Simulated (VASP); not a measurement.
A run of VASP 6.6.1:

The input INCAR:

```
ALGO = Normal
EDIFF = 1E-6
ENCUT = 520
GGA = PS
ISIF = 2
ISMEAR = -1
ISPIN = 2
LASPH = T
LCHARG = F
LMAXMIX = 4
LORBIT = 11
LREAL = F
LWAVE = F
MAGMOM = 1.5 0
NBANDS = 24
NELM = 150
PREC = Accurate
SIGMA = 0.05
```

The input KPOINTS:

```
k-points
0
Gamma
  10 10 10
```

The input POSCAR:

```
VRu
1.0
    2.9900000000      0.0000000000      0.0000000000
    0.0000000000      2.9900000000      0.0000000000
    0.0000000000      0.0000000000      2.9900000000
V Ru
1 1
Direct
    0.4850000000      0.4850000000      0.4850000000
    0.0150000000      0.0150000000      0.0150000000
```

Potentials or basis: VASP PAW PBE potentials, release 64 (V_sv, Ru_pv).

The run is started by

```bash
$ cat potpaw_PBE.64/V_sv/POTCAR potpaw_PBE.64/Ru_pv/POTCAR > POTCAR
$ mpirun -np 1 vasp_std > vasp.out
```

Hardware: 1 thread of AMD EPYC 9R45 96-Core Processor (Zen 5) (shared host).

Problem. Estimate the wall time of this run.

Solution. Run time: 91 s on 1 thread of AMD EPYC 9R45 96-Core Processor (Zen 5), with other jobs on the host, peak memory 0.2 GiB. Counts: scf iterations 18, k points 116.
